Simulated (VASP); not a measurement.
Input of a VASP 6.6.1 run:

The input INCAR:

```
SYSTEM = Si12C13
  PREC = Accurate
  ENCUT = 520
  EDIFF = 1E-6
  ISMEAR = -1
  SIGMA = 0.05
  LREAL = Auto
  LASPH = .True.
  NELM = 120
  ALGO = Normal
  ISIF = 2
  LWAVE = .False.
  LCHARG = .True.
  GGA = PS
  LELF = .True.
  LVHAR = .True.
  NBANDS = 131
  GGA_COMPAT = .False.
  NELMDL = -8
```

The input KPOINTS:

```
regular mesh
0
Gamma
  1 1 1
  0 0 0
```

Contents of POSCAR:

```
Si12C13
1.0
   15.4268400000      0.0000000000      0.0000000000
   -7.7134200000     13.3600350000      0.0000000000
    0.0000000000      0.0000000000     15.0000000000
Si C
24 26
Direct
    0.0682710000      0.1356360000      0.4999020000
    0.0682040000      0.3340920000      0.4998820000
    0.0682730000      0.5326180000      0.4999350000
    0.0661440000      0.7327130000      0.4999260000
    0.0661490000      0.9334160000      0.4999170000
    0.2666070000      0.1336380000      0.4999490000
    0.2739620000      0.3400590000      0.4999050000
    0.2739650000      0.5338930000      0.4999180000
    0.2666040000      0.7329550000      0.4999370000
    0.2668430000      0.9334120000      0.4999400000
    0.4669380000      0.1356360000      0.4999490000
    0.4656730000      0.3400610000      0.4999290000
    0.4656720000      0.7255950000      0.4999200000
    0.4669410000      0.9312830000      0.4999180000
    0.6662180000      0.1331010000      0.4998920000
    0.6654620000      0.3340930000      0.4999070000
    0.6595020000      0.5338970000      0.4998710000
    0.6595010000      0.7255980000      0.4998730000
    0.6654670000      0.9313550000      0.4998980000
    0.8664560000      0.1331050000      0.4998780000
    0.8664550000      0.3333390000      0.4998940000
    0.8639160000      0.5326180000      0.4998980000
    0.8659280000      0.7329580000      0.4998660000
    0.8639220000      0.9312880000      0.4998990000
    0.4663800000      0.5331790000      0.4998950000
    0.1332590000      0.0670670000      0.4999240000
    0.1382420000      0.2707560000      0.4998860000
    0.1382420000      0.4674670000      0.4999220000
    0.1332570000      0.6661750000      0.4999510000
    0.1330440000      0.8665110000      0.4999310000
    0.3333800000      0.0670640000      0.4999690000
    0.3333100000      0.2670450000      0.4999490000
    0.3544040000      0.4771950000      0.4998960000
    0.3333090000      0.6662550000      0.4999400000
    0.3333840000      0.8663010000      0.4999110000
    0.5325650000      0.0662740000      0.4999220000
    0.5320880000      0.2707560000      0.4999380000
    0.5223680000      0.4771970000      0.4998980000
    0.5223680000      0.6451560000      0.4998990000
    0.5320930000      0.8613160000      0.4999220000
    0.7325490000      0.0655250000      0.4998770000
    0.7325480000      0.2670090000      0.4998920000
    0.7287930000      0.4674660000      0.4999040000
    0.7325240000      0.6662580000      0.4998210000
    0.7288020000      0.8613170000      0.4999040000
    0.9332810000      0.0662770000      0.4998950000
    0.9340350000      0.2670130000      0.4998760000
    0.9332810000      0.4669930000      0.4999110000
    0.9324910000      0.6661750000      0.4998890000
    0.9324970000      0.8663040000      0.4998970000
```

Potentials or basis: VASP PAW PBE potentials, release 64 (Si, C).

Command:

```sh
$ cat potpaw_PBE.64/Si/POTCAR potpaw_PBE.64/C/POTCAR > POTCAR
$ mpirun -np 1 vasp_gam > vasp.out
```

Q: Estimate the band gap on the k mesh.

A: 2.25 eV.

Q: Estimate the largest force.

A: 0.026 eV/Å.

Forces on the atoms (eV/Å):
```
Si   0.000 -0.003 -0.001
Si  -0.007 -0.004  0.001
Si  -0.004  0.001 -0.001
Si   0.002  0.005  0.000
Si   0.006 -0.002  0.000
Si   0.002  0.000  0.000
Si  -0.004  0.006  0.000
Si   0.003 -0.008  0.000
Si   0.001  0.002  0.000
Si  -0.002 -0.001  0.000
Si   0.001 -0.003 -0.001
Si   0.004  0.006  0.000
Si   0.007  0.000  0.000
Si  -0.002  0.003  0.000
Si   0.005  0.003  0.001
Si   0.007 -0.004  0.000
Si  -0.002 -0.008  0.001
Si  -0.006  0.001  0.001
Si   0.000  0.008  0.000
Si  -0.001  0.003  0.001
Si   0.002 -0.001  0.000
Si   0.000 -0.002  0.000
Si   0.002  0.001  0.000
Si  -0.001  0.000 -0.001
C   -0.007 -0.002 -0.002
C    0.004 -0.003  0.001
C   -0.002  0.006 -0.001
C    0.005 -0.005 -0.002
C    0.000  0.004  0.000
C   -0.006 -0.003 -0.002
C   -0.004  0.001 -0.001
C    0.000 -0.011  0.000
C   -0.022 -0.013  0.001
C   -0.008  0.006  0.000
C   -0.005 -0.002  0.001
C    0.000  0.000  0.001
C    0.003  0.006 -0.001
C    0.020 -0.016 -0.001
C   -0.003  0.025 -0.001
C    0.008 -0.001 -0.001
C    0.001 -0.003  0.001
C   -0.003  0.002  0.000
C   -0.001 -0.003  0.002
C    0.010  0.005  0.003
C   -0.004  0.000  0.002
C    0.002 -0.001 -0.001
C   -0.001 -0.002  0.000
C   -0.002  0.003 -0.001
C    0.000  0.005  0.001
C    0.002 -0.002  0.001
```

Caveat: the k points lie up to 0.47 Å⁻¹ apart; there is no dipole correction, which matters where the two faces differ; the PAW data sets were made with another functional, which shifts forces and pressure a little.

Run time: the PBEsol single point behind this (50 atoms in its input) took 26 min of wall time on one MPI rank of virtual AMD Turin. The host was shared, so the time is rough.
